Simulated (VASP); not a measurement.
# GaN in VASP: single point with HSE06

Aim: the single point of GaN with HSE06.

All numbers are computed with VASP 6.6.1; they aren't measurements. Logs are shortened: lines on timing, memory, paths and dates and some standing lists are left out, and cuts for length are marked.

## 1. The cell of the first run

The cell holds a slab with vacuum, 2 atoms: a = 3.151 Å, b = 3.151 Å, c = 21.340 Å, α = 90.00°, β = 90.00°, γ = 120.00°.

## 2. Single point, HSE06

POSCAR

```
GaN
1.0
    3.1512732020      0.0000000000      0.0000000000
   -1.5756366010      2.7290826472      0.0000000000
    0.0000000000      0.0000000000     21.3400000000
Ga N
1 1
Direct
    0.3333333333      0.6666666667      0.6404832523
    0.0000000000      0.0000000000      0.6419198598
```

INCAR.step1

```
SYSTEM = GaN
ALGO = Normal
DIPOL = 0.5 0.5 0.641
EDIFF = 1E-5
ENCUT = 520
GGA = PE
GGA_COMPAT = .False.
IDIPOL = 3
ISIF = 2
ISMEAR = 0
LASPH = .True.
LDIPOL = .True.
LREAL = .False.
LWAVE = .True.
NBANDS = 16
NELM = 120
NELMDL = -8
PREC = Accurate
SIGMA = 0.04
```

INCAR.step2

```
SYSTEM = GaN
ALGO = Normal
DIPOL = 0.5 0.5 0.641
EDIFF = 1E-6
ENCUT = 520
GGA = PE
GGA_COMPAT = .False.
HFSCREEN = 0.2079
IDIPOL = 3
ISIF = 2
ISMEAR = 0
ISTART = 1
LASPH = .True.
LCHARG = .True.
LDIPOL = .True.
LELF = .True.
LHFCALC = .True.
LREAL = .False.
LVACPOTAV = .True.
LVHAR = .True.
LWAVE = .False.
NBANDS = 16
NELM = 120
PREC = Accurate
PRECFOCK = Normal
SIGMA = 0.04
```

KPOINTS

```
k-points
0
Gamma
  6 6 1
  0 0 0
```

Potentials or basis: VASP PAW PBE potentials, release 64 (Ga_d, N).

The run is started by

```bash
$ cat potpaw_PBE.64/Ga_d/POTCAR potpaw_PBE.64/N/POTCAR > POTCAR
$ cp INCAR.step1 INCAR
$ mpirun -np 1 vasp_std > vasp.out
$ cp INCAR.step2 INCAR
$ mpirun -np 1 vasp_std > vasp.out
```

OUTCAR:

```text
SYSTEM = GaN
   EDIFF = 1E-6
   ENCUT = 520
   GGA = PE
   HFSCREEN = 0.2079
   ISIF = 2
   ISMEAR = 0
   ISTART = 1
   LASPH = .True.
   LHFCALC = .True.
   LREAL = .False.
   NELM = 120
   PREC = Accurate
   PRECFOCK = Normal

 ion  position               nearest neighbor table
   1  0.333  0.667  0.640-   2 1.82   2 1.82   2 1.82
   2  0.000  0.000  0.642-   1 1.82   1 1.82   1 1.82

  LATTYP: Found a hexagonal cell.
 ALAT       =     3.1512732020
 C/A-ratio  =     6.7718660465

  Lattice vectors:

 A1 = (   3.1512732020,   0.0000000000,   0.0000000000)
 A2 = (  -1.5756366010,   2.7290826472,   0.0000000000)
 A3 = (   0.0000000000,   0.0000000000,  21.3400000000)

Analysis of symmetry for initial positions (statically):
=====================================================================
 Subroutine PRICEL returns:
 Original cell was already a primitive cell.

 Routine SETGRP: Setting up the symmetry group for a
 hexagonal supercell.

 Subroutine GETGRP returns: Found  6 space group operations
 (whereof  6 operations were pure point group operations)
 out of a pool of 24 trial point group operations.

The static configuration has the point symmetry C_3v.

Analysis of symmetry for dynamics (positions and initial velocities):
=====================================================================
 Subroutine PRICEL returns:
 Original cell was already a primitive cell.

 Routine SETGRP: Setting up the symmetry group for a
 hexagonal supercell.

 Subroutine GETGRP returns: Found  6 space group operations
 (whereof  6 operations were pure point group operations)
 out of a pool of 24 trial point group operations.

The dynamic configuration has the point symmetry C_3v.

 Subroutine INISYM returns: Found  6 space group operations
 (whereof  6 operations are pure point group operations),
 and found     1 'primitive' translations

----------------------------------------------------------------------------------------

                                     Primitive cell

  volume of cell :     183.5258

  direct lattice vectors                    reciprocal lattice vectors
     3.151273202  0.000000000  0.000000000     0.317332055  0.183211747  0.000000000
    -1.575636601  2.729082647  0.000000000     0.000000000  0.366423494  0.000000000
     0.000000000  0.000000000 21.340000000     0.000000000  0.000000000  0.046860356

  length of vectors
     3.151273202  3.151273202 21.340000000     0.366423494  0.366423494  0.046860356

  position of ions in fractional coordinates (direct lattice)
     0.333333333  0.666666667  0.640483252
     0.000000000  0.000000000  0.641919860

  ion indices of the primitive-cell ions
   primitive index   ion index
                 1           1
                 2           2

----------------------------------------------------------------------------------------

 KPOINTS: k-points

Automatic generation of k-mesh.
 Grid dimensions read from file:
 generate k-points for:    6    6    1

 Generating k-lattice:

  Cartesian coordinates                     Fractional coordinates (reciprocal lattice)
     0.052888676  0.030535291  0.000000000     0.166666667 -0.000000000  0.000000000
     0.000000000  0.061070582  0.000000000     0.000000000  0.166666667  0.000000000
     0.000000000  0.000000000  0.046860356     0.000000000  0.000000000  1.000000000

  Length of vectors
     0.061070582  0.061070582  0.046860356

  Shift w.r.t. Gamma in fractional coordinates (k-lattice)
     0.000000000  0.000000000  0.000000000

 Subroutine IBZKPT returns following result:
 ===========================================

 Found      7 irreducible k-points:

 Following reciprocal coordinates:
            Coordinates               Weight
  0.000000  0.000000  0.000000      1.000000
  0.166667  0.000000  0.000000      6.000000
  0.333333  0.000000  0.000000      6.000000
  0.500000  0.000000  0.000000      3.000000
  0.166667  0.166667  0.000000      6.000000
  0.333333  0.166667  0.000000     12.000000
  0.333333  0.333333  0.000000      2.000000
   k-points           NKPTS =      7   k-points in BZ     NKDIM =     36   number of bands    NBANDS=     16
   number of dos      NEDOS =    301   number of ions     NIONS =      2
   total plane-waves  NPLWV =  92160
   dimension x,y,z NGX =    24 NGY =   24 NGZ =  160
   dimension x,y,z NGXF=    48 NGYF=   48 NGZF=  320
   ions per type =               1   1
   NGX,Y,Z   is equivalent  to a cutoff of  12.66, 12.66, 12.46 a.u.
   NGXF,Y,Z  is equivalent  to a cutoff of  25.32, 25.32, 24.93 a.u.
 SYSTEM =  GaN
   PREC   = accura    normal or accurate (medium, high low for compatibility)
   ISTART =      1    job   : 0-new  1-cont  2-samecut
   ICHARG =      0    charge: 1-file 2-atom 10-const
   ISPIN  =      1    spin polarized calculation?
   LNONCOLLINEAR =      F non collinear calculations
   LSORBIT =      F    spin-orbit coupling
   LASPH  =      T    aspherical Exc in radial PAW
   ENCUT  =  520.0 eV  38.22 Ry    6.18 a.u.   5.86  5.86 39.68*2*pi/ulx,y,z
   NELM   =    120;   NELMIN=  2; NELMDL=  0     # of ELM steps
   EDIFF  = 0.1E-05   stopping-criterion for ELM
   LREAL  =      F    real-space projection
   EDIFFG = 0.1E-04   stopping-criterion for IOM
   NSW    =      0    number of steps for IOM
   IBRION =     -1    ionic relax: 0-MD 1-quasi-New 2-CG
   NFREE  =      0    steps in history (QN), initial steepest desc. (CG)
   ISIF   =      2    stress and relaxation
   ISYM   =      3    0-nonsym 1-usesym 2-fastsym
   POTIM  = 0.5000    time-step for ionic-motion
   TEBEG  =    0.0;   TEEND  =   0.0 temperature during run
   PSTRESS=    0.0 pullay stress
   NELECT =      18.0000    total number of electrons
   NUPDOWN=      -1.0000    fix difference up-down
   EMIN   =  10.00;   EMAX   =-10.00  energy-range for DOS
   EFERMI =   0.00;   METHOD = LEGACY
   ISMEAR =     0;   SIGMA  =   0.04  broadening in eV -4-tet -1-fermi 0-gaus
   EFERMI_NEDOS =   21; number of points for ismear=-14 and -15
   IALGO  =     38    algorithm
   IMIX   =      1    mixing-type and parameters
     AMIX     =   0.40;   BMIX     =  1.00
     AMIX_MAG =   1.60;   BMIX_MAG =  1.00
  volume/ion in A,a.u.               =      91.76       619.25
  Fermi-wavevector in a.u.,A,eV,Ry     =   0.754976  1.426698  7.755173  0.569989
  Thomas-Fermi vector in A             =   1.852766
   LORBIT       =      0    0 simple, 1 ext, 2 COOP (PROOUT), +10 PAW based schemes
   GGA     = PE    functional components
   LHFCALC =     T    Hartree Fock is set to
   PRECFOCK=normal    Normal, Fast or Accurate (Low or Medium for compatibility)
   ENCUT4O =  -1.0   cutoff for four orbital integrals eV
   NKREDX  =     1    reduce k-point grid by
   NKREDY  =     1    reduce k-point grid by
   NKREDZ  =     1    reduce k-point grid by
   AEXX    =    0.2500 exact exchange contribution
   HFSCREEN=    0.2079 screening length (either q_TF or 0.3 A-1)
   HFSCREENC=   0.2079 screening length for correlation (either q_TF or 0.3 A-1)
   ENCUTFOCK=  -1.0 apply spherical cutoff to Coloumb kernel
   IVDW    =     0    specifies the selected vdW correction
   LEPSILON=     F    determine dielectric tensor
   LRPA    =     F    only Hartree local field effects (RPA)
 non-spin polarized calculation
 Gauss-broadening in eV      SIGMA  =   0.04
  energy-cutoff  :      520.00
  volume of cell :      183.53
 maximum number of plane-waves:      4954
 NGX is ok and might be reduce to    24
  NGX = 18; NGY = 18; NGZ =126

 number of electron      18.0000007 magnetization

 dipolmoment           0.000000      0.000000      0.010460 electrons x Angstroem

 Free energy of the ion-electron system (eV)
  ---------------------------------------------------
  ext. energy  EPLUGINS =         0.00000000
  ---------------------------------------------------
  free energy    TOTEN  =       -13.94980225 eV

  energy without entropy =      -13.94980225  energy(sigma->0) =      -13.94980225

 E-fermi :  -4.5010     XC(G=0):  -1.8781

 val. band max:       -4.7551570683   @ k =   0.3333   0.3333   0.0000
 cond. band min:      -1.0484518909   @ k =   0.0000   0.0000   0.0000
 fundamental gap:      3.7067051774
 Fermi energy:        -4.5010334508

 k-point     1 :       0.0000    0.0000    0.0000
  band No.  band energies     occupation
      1     -21.8749      2.00000
      2     -20.0710      2.00000
      3     -20.0710      2.00000
      4     -19.8061      2.00000
      5     -19.8061      2.00000
      6     -18.8654      2.00000
[... 8 lines left out ...]
     15       3.0439      0.00000
     16       3.5637      0.00000

 k-point     2 :       0.1667    0.0000    0.0000
  band No.  band energies     occupation
      1     -21.6800      2.00000
      2     -20.0712      2.00000
      3     -19.9901      2.00000
      4     -19.8414      2.00000
      5     -19.8110      2.00000
      6     -18.6723      2.00000
[... 8 lines left out ...]
     15       3.7255      0.00000
     16       3.8731      0.00000

 k-point     3 :       0.3333    0.0000    0.0000
  band No.  band energies     occupation
      1     -21.3759      2.00000
      2     -20.0090      2.00000
      3     -19.9090      2.00000
      4     -19.8295      2.00000
      5     -19.8121      2.00000
      6     -18.0277      2.00000
[... 8 lines left out ...]
     15       4.7073      0.00000
     16       4.9351      0.00000

 k-point     4 :       0.5000    0.0000    0.0000
  band No.  band energies     occupation
      1     -21.2800      2.00000
      2     -19.9547      2.00000
      3     -19.9384      2.00000
      4     -19.8274      2.00000
      5     -19.7303      2.00000
      6     -17.4441      2.00000
[... 8 lines left out ...]
     15       6.0666      0.00000
     16       6.2352      0.00000

 k-point     5 :       0.1667    0.1667    0.0000
  band No.  band energies     occupation
      1     -21.4316      2.00000
      2     -20.0595      2.00000
      3     -19.8872      2.00000
      4     -19.8562      2.00000
      5     -19.8224      2.00000
      6     -18.2281      2.00000
[... 8 lines left out ...]
     15       4.4146      0.00000
     16       4.9632      0.00000

 k-point     6 :       0.3333    0.1667    0.0000
  band No.  band energies     occupation
      1     -21.2520      2.00000
      2     -20.0034      2.00000
      3     -19.9271      2.00000
      4     -19.8417      2.00000
      5     -19.7469      2.00000
      6     -17.4348      2.00000
[... 8 lines left out ...]
     15       5.9292      0.00000
     16       6.1306      0.00000

 k-point     7 :       0.3333    0.3333    0.0000
  band No.  band energies     occupation
      1     -21.1832      2.00000
      2     -20.0113      2.00000
      3     -19.9229      2.00000
      4     -19.8645      2.00000
      5     -19.7392      2.00000
      6     -17.0284      2.00000
[... 8 lines left out ...]
     15       7.5353      0.00000
     16       7.6495      0.00000

------------------------ aborting loop because EDIFF is reached ----------------------------------------

  FORCE on cell =-STRESS in cart. coord.  units (eV):
  Direction    XX          YY          ZZ          XY          YZ          ZX
  --------------------------------------------------------------------------------------
  -------------------------------------------------------------------------------------
  Total        1.0688781      1.0688781     -0.0160134     -0.0000000      0.0000000     -0.0000000
  in kB        9.3312883      9.3312883     -0.1397971     -0.0000000      0.0000000     -0.0000000
  external PRESSURE =       6.1742599 kB  Pullay stress =       0.0000000 kB

 VOLUME and BASIS-vectors are now :
 -----------------------------------------------------------------------------
  energy-cutoff  :      520.00
  volume of cell :      183.53
      direct lattice vectors                 reciprocal lattice vectors
     3.151273202  0.000000000  0.000000000     0.317332055  0.183211747  0.000000000
    -1.575636601  2.729082647  0.000000000     0.000000000  0.366423494  0.000000000
     0.000000000  0.000000000 21.340000000     0.000000000  0.000000000  0.046860356

 POSITION                                       TOTAL-FORCE (eV/Angst)
 -----------------------------------------------------------------------------------
     -0.00000      1.81939     13.66791         0.000000     -0.000000      0.141725
      0.00000      0.00000     13.69857        -0.000000      0.000000     -0.141725
 -----------------------------------------------------------------------------------
    total drift:                               -0.000004      0.000004     -0.000158

  FREE ENERGIE OF THE ION-ELECTRON SYSTEM (eV)
  ---------------------------------------------------
  free  energy   TOTEN  =       -13.9498022506 eV

  energy  without entropy=      -13.9498022506  energy(sigma->0) =      -13.94980225

 vacuum level on the upper side and lower side of the slab         1.349         1.128
```

It took 63 min on 1 thread of Oxide Virtual Turin-like, shared host; peak memory 0.39 GiB.

Results:

| Quantity | Value |
| --- | --- |
| Free energy | -13.9498 eV |
| Largest force | 0.142 eV/Å |
| Band gap on the k mesh | 3.71 eV (least direct gap 3.85 eV) |

Forces in eV/Å, atoms in the order of the input:
```
Ga   0.000  0.000  0.142
N    0.000  0.000 -0.142
```

Caveat: the PAW data sets were made with another functional, which shifts forces and pressure a little.
